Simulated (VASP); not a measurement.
Here is a VASP 6.6.1 calculation.

File INCAR:

```
PREC = Accurate ; ENCUT = 520
EDIFF = 1E-6 ; ISMEAR = -1
SIGMA = 0.1 ; LREAL = False
LASPH = True ; NELM = 150
ALGO = Normal ; ISIF = 2
LWAVE = False ; LCHARG = True
MAGMOM = 0 0 0 0 0 0 ; LORBIT = 11
LSORBIT = True ; GGA_COMPAT = False
LORBMOM = True ; GGA = PE
LVHAR = True ; NBANDS = 31
```

File KPOINTS:

```
Automatic mesh
0
Gamma
  9 9 9
```

File POSCAR:

```
CdBr
1.0
    0.0000000000      3.0723910300      3.0723910300
    3.0723910300      0.0000000000      3.0723910300
    3.0723910300      3.0723910300      0.0000000000
Cd Br
1 1
Direct
    0.0000000000      0.0000000000      0.0000000000
    0.5000000000      0.5000000000      0.5000000000
```

Potentials or basis: VASP PAW PBE potentials, release 64 (Cd, Br).

Run with:

```bash
$ cat potpaw_PBE.64/Cd/POTCAR potpaw_PBE.64/Br/POTCAR > POTCAR
$ mpirun -np 1 vasp_ncl > vasp.out
```

Estimate the net moment.

0.00 μB per cell.

Predict the pressure.

1.4 GPa.

Moments on the atoms (μB; x, y, z):
```
Cd  0.00 0.00 0.00
Br  0.00 0.00 0.00
```

Timing: the PBE single point with spin-orbit coupling behind this (2 atoms in its input) needed 90 s on one MPI rank of Intel Xeon Platinum 8488C (Sapphire Rapids). The host was shared with other jobs.
